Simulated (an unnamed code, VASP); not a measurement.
## YbN: VASP beside the unnamed code

```xyz
2
Lattice="0.0000 2.5882 2.5882 2.5882 0.0000 2.5882 2.5882 2.5882 0.0000" Properties=species:S:1:pos:R:3 pbc="T T T"
Yb    0.0000    0.0000    0.0000
N     1.2941    1.2941    1.2941
```

Alike in both runs: task relaxation of cell and atoms; functional PBE; k mesh 11 × 11 × 11; occupations fermi-dirac, width 0.08 eV; no spin polarisation.

|  | VASP | unnamed code |
| --- | --- | --- |
| version | VASP 6.6.1 | unnamed code |
| potentials or method | VASP PAW PBE potentials, release 64 (Yb, N) | PAW with the unnamed code's default frozen-core files, scalar-relativistic |
| plane-wave cutoff (eV) | 600 | 420 |
| valence electrons in the cell | 29 | 29 |

```tsv
	VASP	unnamed code	unnamed code less VASP
relaxed volume (Å³/atom)	17.46	17.37	-0.087
relaxed length of the cell vector where the two differ most in proportion (Å)	3.669	3.663	-0.0061
```

Neither program's run includes spin-orbit coupling.
